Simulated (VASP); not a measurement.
Write the native input for VASP 6.6.1 that does the following.

- Task: single point
- Functional: r2SCAN
- Potentials or basis: VASP PAW PBE potentials, release 64 (Sr_sv, As, Os)
- Cutoff: 520 eV
- k mesh: 6 × 6 × 6
- Occupations: gaussian, width 0.05 eV
- Spin: no spin polarisation
- Dipole correction: no
- Further INCAR settings: LREAL = Auto; ALGO = Normal; EDIFF = 1e-06; NBANDS = 65

The system is SrAs12Os4.

```
CELL_PARAMETERS angstrom
-4.32496 4.32496 4.32496
4.32496 -4.32496 4.32496
4.32496 4.32496 -4.32496
ATOMIC_POSITIONS crystal
Sr 0.00000 0.00000 0.00000
As 0.35034 0.20015 0.84981
As 0.64966 0.79985 0.15019
As 0.64966 0.49948 0.84981
As 0.35034 0.50052 0.15019
As 0.20015 0.84981 0.35034
As 0.79985 0.15019 0.64966
As 0.49948 0.84981 0.64966
As 0.50052 0.15019 0.35034
As 0.84981 0.35034 0.20015
As 0.15019 0.64966 0.79985
As 0.84981 0.64966 0.49948
As 0.15019 0.35034 0.50052
Os 0.00000 0.00000 0.50000
Os 0.50000 0.00000 0.00000
Os 0.00000 0.50000 0.00000
Os 0.50000 0.50000 0.50000
```

The input as run:

POSCAR

```
SrAs12Os4
1.0
   -4.3249642730      4.3249642730      4.3249642730
    4.3249642730     -4.3249642730      4.3249642730
    4.3249642730      4.3249642730     -4.3249642730
Sr As Os
1 12 4
Direct
    0.0000000000      0.0000000000      0.0000000000
    0.3503358739      0.2001475173      0.8498116434
    0.6496641261      0.7998524827      0.1501883566
    0.6496641261      0.4994757695      0.8498116434
    0.3503358739      0.5005242305      0.1501883566
    0.2001475173      0.8498116434      0.3503358739
    0.7998524827      0.1501883566      0.6496641261
    0.4994757695      0.8498116434      0.6496641261
    0.5005242305      0.1501883566      0.3503358739
    0.8498116434      0.3503358739      0.2001475173
    0.1501883566      0.6496641261      0.7998524827
    0.8498116434      0.6496641261      0.4994757695
    0.1501883566      0.3503358739      0.5005242305
    0.0000000000      0.0000000000      0.5000000000
    0.5000000000      0.0000000000      0.0000000000
    0.0000000000      0.5000000000      0.0000000000
    0.5000000000      0.5000000000      0.5000000000
```

INCAR.step1

```
SYSTEM = SrAs12Os4
  ALGO = Normal
  EDIFF = 1E-4
  ENCUT = 520
  GGA = PE
  ISMEAR = 0
  LASPH = .TRUE.
  LCHARG = .FALSE.
  LREAL = Auto
  LWAVE = .TRUE.
  NBANDS = 65
  NELM = 60
  PREC = Accurate
  SIGMA = 0.05
```

INCAR.step2

```
SYSTEM = SrAs12Os4
  ALGO = Normal
  EDIFF = 1E-6
  ENCUT = 520
  ISIF = 2
  ISMEAR = 0
  ISTART = 1
  LASPH = .TRUE.
  LCHARG = .FALSE.
  LMIXTAU = .TRUE.
  LREAL = Auto
  LWAVE = .FALSE.
  METAGGA = R2SCAN
  NBANDS = 65
  NELM = 60
  PREC = Accurate
  SIGMA = 0.05
```

KPOINTS

```
k-points
0
G
  6 6 6
  0 0 0
```

Potentials or basis: VASP PAW PBE potentials, release 64 (Sr_sv, As, Os).

Launch:

```sh
$ cat potpaw_PBE.64/Sr_sv/POTCAR potpaw_PBE.64/As/POTCAR potpaw_PBE.64/Os/POTCAR > POTCAR
$ cp INCAR.step1 INCAR
$ mpirun -np 1 vasp_std > vasp.out
$ cp INCAR.step2 INCAR
$ mpirun -np 1 vasp_std > vasp.out
```

It gave:

```
Pressure               : -3.0 GPa
Largest force          : 0.012 eV/Å
Band gap on the k mesh : zero (bands 51 and 52 overlap by 0.98 eV)
```

Caveat: the PAW data sets were made with another functional, which shifts forces and pressure a little; spin-orbit coupling is left out, which moves the levels of the heavy elements.

Wall time 35 min on 1 thread of Intel Xeon 8259CL (shared host), peak memory 0.62 GiB.
